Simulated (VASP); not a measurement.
# AlGaN2 (P-4m2) in VASP: a series of runs, part 2 of 2

VASP 6.6.1. Earlier steps stand in the parts before.

### 4 Relaxation of the atoms, LDA (9.78 Å³/atom)

This run uses another cell than the first one, of 9.78 Å³/atom.

The input, INCAR:

```
PREC = Accurate
ENCUT = 520
EDIFF = 1E-6
ISMEAR = 0
SIGMA = 0.05
LREAL = F
LASPH = T
NELM = 60
ALGO = Normal
ISIF = 2
LWAVE = F
LCHARG = F
GGA = CA
IBRION = 2
NSW = 50
EDIFFG = -0.01
```

The input, KPOINTS:

```
Automatic mesh
0
Gamma
  8 8 6
```

The input, POSCAR:

```
AlGaN2
1.0
    2.9393042840      0.0000000000      0.0000000000
    0.0000000000      2.9393042840      0.0000000000
    0.0000000000      0.0000000000      4.5303496930
Al Ga N
1 1 2
Direct
    0.5000000000      0.5000000000      0.5000000000
    0.0000000000      0.0000000000      0.0000000000
    0.5000000000      0.0000000000      0.7400738390
    0.0000000000      0.5000000000      0.2599261610
```

Potentials or basis: VASP PAW LDA potentials, release 64 (Al, Ga_d, N).

Run with:

```sh
> cat potpaw_LDA.64/Al/POTCAR potpaw_LDA.64/Ga_d/POTCAR potpaw_LDA.64/N/POTCAR > POTCAR
> mpirun -np 1 vasp_std > vasp.out
```

OUTCAR:

```text
PREC = Accurate
   ENCUT = 520
   EDIFF = 1E-6
   ISMEAR = 0
   LREAL = F
   LASPH = T
   NELM = 60
   ISIF = 2
   GGA = CA
   IBRION = 2
   NSW = 50
   EDIFFG = -0.01

 ion  position               nearest neighbor table
   1  0.500  0.500  0.500-   3 1.83   4 1.83   3 1.83   4 1.83   2 3.07   2 3.07   2 3.07   2 3.07
                             2 3.07   2 3.07   2 3.07   2 3.07
   2  0.000  0.000  0.000-   3 1.88   4 1.88   4 1.88   3 1.88   1 3.07   1 3.07   1 3.07   1 3.07
                             1 3.07   1 3.07   1 3.07   1 3.07
   3  0.500  0.000  0.740-   1 1.83   1 1.83   2 1.88   2 1.88
   4  0.000  0.500  0.260-   1 1.83   1 1.83   2 1.88   2 1.88

  LATTYP: Found a simple tetragonal cell.
 ALAT       =     2.9393042840
 C/A-ratio  =     1.5413000000

  Lattice vectors:

 A1 = (   2.9393042840,   0.0000000000,   0.0000000000)
 A2 = (   0.0000000000,   2.9393042840,   0.0000000000)
 A3 = (   0.0000000000,   0.0000000000,   4.5303496930)

Analysis of symmetry for initial positions (statically):
=====================================================================
 Subroutine PRICEL returns:
 Original cell was already a primitive cell.

 Routine SETGRP: Setting up the symmetry group for a
 simple tetragonal supercell.

[... 177 lines left out ...]
  Direction    XX          YY          ZZ          XY          YZ          ZX
  --------------------------------------------------------------------------------------
  -------------------------------------------------------------------------------------
  Total        6.3343003      6.3343003      2.7884034      0.0000000      0.0000000     -0.0000000
  in kB      259.2915789    259.2915789    114.1419711      0.0000000      0.0000000     -0.0000000
  external PRESSURE =     210.9083763 kB  Pullay stress =       0.0000000 kB
[... 63 lines left out ...]
--------------------------------------- Ionic step        3  -------------------------------------------

 number of electron      25.9999995 magnetization

 Free energy of the ion-electron system (eV)
  ---------------------------------------------------
  ext. energy  EPLUGINS =         0.00000000
  ---------------------------------------------------
  free energy    TOTEN  =       -29.98828035 eV

  energy without entropy =      -29.98828035  energy(sigma->0) =      -29.98828035

 E-fermi :   6.9582     XC(G=0): -12.2692

 val. band max:        6.7552114052   @ k =   0.0000   0.0000   0.0000
 cond. band min:       9.6976455909   @ k =   0.5000   0.5000   0.0000
 fundamental gap:      2.9424341857
 Fermi energy:         6.9581587430

 k-point     1 :       0.0000    0.0000    0.0000
  band No.  band energies     occupation
      1      -9.6171      2.00000
      2      -7.8629      2.00000
      3      -6.5165      2.00000
      4      -6.5165      2.00000
      5      -6.4924      2.00000
      6      -6.2647      2.00000
[... 457 lines left out ...]
      4      -6.4320      2.00000
      5      -6.4228      2.00000
      6      -5.5974      2.00000
[... 9 lines left out ...]
     16      15.4248      0.00000
     17      16.2212      0.00000

 [... further k-points ...]
[... 5 lines left out ...]
  --------------------------------------------------------------------------------------
  -------------------------------------------------------------------------------------
  Total        6.3288533      6.3288533      2.7982824      0.0000000      0.0000000      0.0000000
  in kB      259.0686086    259.0686086    114.5463611      0.0000000      0.0000000      0.0000000
  external PRESSURE =     210.8945261 kB  Pullay stress =       0.0000000 kB
[... 19 lines left out ...]
  FREE ENERGIE OF THE ION-ELECTRON SYSTEM (eV)
  ---------------------------------------------------
  free  energy   TOTEN  =       -29.9882803453 eV

  energy  without entropy=      -29.9882803453  energy(sigma->0) =      -29.98828035

 reached required accuracy - stopping structural energy minimisation
```

OSZICAR:

```text
N       E                     dE             d eps       ncg     rms          rms(c)
DAV:   1     0.161020375960E+03    0.16102E+03   -0.13840E+04  2225   0.235E+03
DAV:   2    -0.210394142004E+02   -0.18206E+03   -0.17548E+03  2386   0.401E+02
DAV:   3    -0.349119642168E+02   -0.13873E+02   -0.13792E+02  2544   0.109E+02
[... 17 lines left out ...]
   2 F= -.29988168E+02 E0= -.29988168E+02  d E =-.184888E-03
       N       E                     dE             d eps       ncg     rms          rms(c)
DAV:   1    -0.299882827493E+02   -0.11464E-03   -0.27982E-02  2050   0.121E+00    0.248E-02
DAV:   2    -0.299882882326E+02   -0.54833E-05   -0.42979E-04  2926   0.212E-01    0.153E-02
DAV:   3    -0.299882796698E+02    0.85628E-05   -0.34479E-05  2671   0.864E-02    0.442E-03
DAV:   4    -0.299882803453E+02   -0.67554E-06   -0.90063E-06  2449   0.379E-02
   3 F= -.29988280E+02 E0= -.29988280E+02  d E =-.297074E-03
```

CONTCAR:

```text
AlGaN2
   1.00000000000000
     2.9393042839999999    0.0000000000000000    0.0000000000000000
     0.0000000000000000    2.9393042839999999    0.0000000000000000
     0.0000000000000000    0.0000000000000000    4.5303496929999998
  Al              Ga              N
     1     1     2
Direct
     0.5000000000000000    0.5000000000000000    0.5000000000000000
     0.0000000000000000    0.0000000000000000    0.0000000000000000
     0.5000000000000000    0.0000000000000000    0.7407324034222231
     0.0000000000000000    0.5000000000000000    0.2592675965777769

  0.00000000E+00  0.00000000E+00  0.00000000E+00
  0.00000000E+00  0.00000000E+00  0.00000000E+00
  0.00000000E+00  0.00000000E+00  0.00000000E+00
  0.00000000E+00  0.00000000E+00  0.00000000E+00
```

It took 72 s on 1 thread of Intel Xeon Platinum 8259CL at 2.50GHz (Skylake/Cascade Lake), shared host; peak memory 0.17 GiB.

Results:

- Free energy: -29.9883 eV
- Energy gained by relaxing: 0.1 meV/atom
- Ionic steps: 3
- Pressure after relaxing: 21.1 GPa
- Band gap on the k mesh: 2.94 eV (least direct gap 3.51 eV)

Step by step:
```tsv
step	energy change (eV)	largest force (eV/Å)	pressure (GPa)
1	0.0000	0.0999	21.09
2	-0.0002	0.0615	21.12
3	-0.0003	0.0005	21.09
```

Final structure:
```
CELL_PARAMETERS angstrom
2.93930 0.00000 0.00000
0.00000 2.93930 0.00000
0.00000 0.00000 4.53035
ATOMIC_POSITIONS crystal
Al 0.50000 0.50000 0.50000
Ga 0.00000 0.00000 0.00000
N 0.50000 0.00000 0.74073
N 0.00000 0.50000 0.25927
```

A k mesh can miss the band edges.

### 5 Relaxation of the atoms, LDA (10.21 Å³/atom)

This run uses another cell than the first one, of 10.21 Å³/atom.

The input, INCAR:

```
SYSTEM = AlGaN2
PREC     = Accurate       ! precision mode
ENCUT    = 520            ! plane-wave cutoff, eV
EDIFF    = 1E-7           ! SCF threshold, eV
ISMEAR   = 0              ! smearing method
SIGMA    = 0.05           ! smearing width, eV
LREAL    = .FALSE.        ! projectors in reciprocal space
LASPH    = .TRUE.         ! aspherical terms in the spheres
NELM     = 80             ! most SCF steps
ALGO     = Normal         ! electronic algorithm
ISIF     = 2              ! what is computed and relaxed
LWAVE    = .FALSE.        ! write WAVECAR
LCHARG   = .FALSE.        ! write CHGCAR
IBRION   = 2              ! ionic algorithm
NSW      = 50             ! ionic steps
EDIFFG   = -0.01          ! ionic threshold
```

The input, KPOINTS:

```
regular mesh
0
G
  8 8 6
  0 0 0
```

The input, POSCAR:

```
AlGaN2
1.0
    3.2653600688      0.0000000000      0.0000000000
    0.0000000000      3.2653600688      0.0000000000
    0.0000000000      0.0000000000      3.8305938967
Al Ga N
1 1 2
Direct
    0.5000000000      0.5000000000      0.5000000000
    0.0000000000      0.0000000000      0.0000000000
    0.5000000000      0.0000000000      0.7400738390
    0.0000000000      0.5000000000      0.2599261610
```

Run with:

```sh
> cat potpaw_LDA.64/Al/POTCAR potpaw_LDA.64/Ga_d/POTCAR potpaw_LDA.64/N/POTCAR > POTCAR
> mpirun -np 1 vasp_std > vasp.out
```

Wall time 58 s (1 thread of Intel Xeon Platinum 8259CL at 2.50GHz (Skylake/Cascade Lake), shared host); peak memory 0.16 GiB.

Results (log left out):

```yaml
Free_energy: -30.0139 eV
Energy_gained_by_relaxing: 1.4 meV/atom
Ionic_steps: 3
Pressure_after_relaxing: 6.6 GPa
Band_gap_on_the_k_mesh: 3.14 eV
```

Stress tensor (GPa, compression positive):
```
 2.08  0.00  0.00
 0.00  2.08  0.00
 0.00  0.00 15.69
```

Step by step:
| step | energy change (eV) | largest force (eV/Å) | pressure (GPa) |
| --- | --- | --- | --- |
| 1 | 0.0000 | 0.3612 | 6.69 |
| 2 | -0.0057 | 0.0337 | 6.60 |
| 3 | -0.0058 | 0.0000 | 6.62 |

Final structure:
```
CELL_PARAMETERS angstrom
3.26536 0.00000 0.00000
0.00000 3.26536 0.00000
0.00000 0.00000 3.83059
ATOMIC_POSITIONS crystal
Al 0.50000 0.50000 0.50000
Ga 0.00000 0.00000 0.00000
N 0.50000 0.00000 0.73591
N 0.00000 0.50000 0.26409
```

Levels at points of the mesh, in eV from the valence-band top:
| k point | band 11 | band 12 | band 13 | band 14 | band 15 | band 16 |
| --- | --- | --- | --- | --- | --- | --- |
| (0.00, 0.00, 0.00) | -0.27 | -0.27 | 0.00 | 3.14 | 3.16 | 5.64 |
| (0.50, 0.00, 0.00) | -2.22 | -1.83 | -1.68 | 6.64 | 6.65 | 7.31 |
| (0.50, 0.50, 0.00) | -1.93 | -1.90 | -1.80 | 3.73 | 3.73 | 7.72 |
| (0.00, 0.00, 0.50) | -2.24 | -1.73 | -1.73 | 5.86 | 6.31 | 7.13 |
| (0.50, 0.00, 0.50) | -1.34 | -0.63 | -0.07 | 4.87 | 5.99 | 8.90 |
| (0.50, 0.50, 0.50) | -3.72 | -3.72 | -3.64 | 7.57 | 7.57 | 9.11 |

### 6 Overview

| cell | gap on the mesh (eV) | pressure (GPa) | largest force (eV/Å) |
| --- | --- | --- | --- |
| atoms relaxed from a = 3.101, b = 3.101, c = 4.779 Å, 4 atoms | 2.31 | -13.2 | 0.01 |
| atoms relaxed from a = 3.295, b = 3.295, c = 4.233 Å, 4 atoms | 2.44 | -13.6 | 0.01 |
| atoms relaxed from a = 2.939, b = 2.939, c = 4.530 Å, 4 atoms | 2.94 | 21.1 | - |
| atoms relaxed from a = 3.265, b = 3.265, c = 3.831 Å, 4 atoms | 3.14 | 6.6 | - |

Alike in all rows: task relaxation of the atoms; level LDA; potentials or basis VASP PAW LDA potentials, release 64 (Al, Ga_d, N); no spin polarisation; k mesh 8 × 8 × 6; cutoff (eV) 520; smearing gaussian 0.05 eV.

Total energies depend on the potentials used, so only differences within one code and one set of settings carry meaning.
